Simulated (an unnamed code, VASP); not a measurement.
One calculation of LaH, two programs

```
La H
1.0
     0.00000    2.69174    2.69174
     2.69174    0.00000    2.69174
     2.69174    2.69174    0.00000
La H
1 1
Direct
  0.50000 0.50000 0.50000
  0.00000 0.00000 0.00000
```

Change from the starting cell: species swapped into the GeTe type (Fm-3m, No. 225).

Alike in both runs: task relaxation of cell and atoms; functional PBE; k mesh 6 × 6 × 6; occupations gaussian, width 0.2 eV; no spin polarisation.

|  | VASP | unnamed code |
| --- | --- | --- |
| version | VASP 6.6.1 | unnamed code |
| potentials or method | VASP PAW PBE potentials, release 64 (La, H), cutoff 500 eV | scalar-relativistic, plane waves, PAW |
| valence electrons in the cell | 12 | 12 |

```tsv
	VASP	unnamed code	unnamed code less VASP
gap on the k mesh at the Fermi level, each at its own relaxed structure (eV)	none	none	-
relaxed volume (Å³/atom)	18.56	18.38	-0.172
relaxed cell length with the largest relative difference (Å)	3.744	3.732	-0.0116
```

A gap of «none» marks a metal or a gap that the smearing closes.

Spin-orbit coupling is off throughout.

How long it took:

- unnamed code: 3.1 s of wall time on 1 thread of an Arm Neoverse V1, started by `dft run input.yaml --threads 1 --pin off --max-ram 2560MiB --backend cpu --events-out ev --progress --plain --runs-dir out`.

Each run was timed once on a shared host, so it is rough. The unnamed code's time covers its whole relaxation, of 4 steps. The unnamed code was a development build. These times show the scale of the cost.
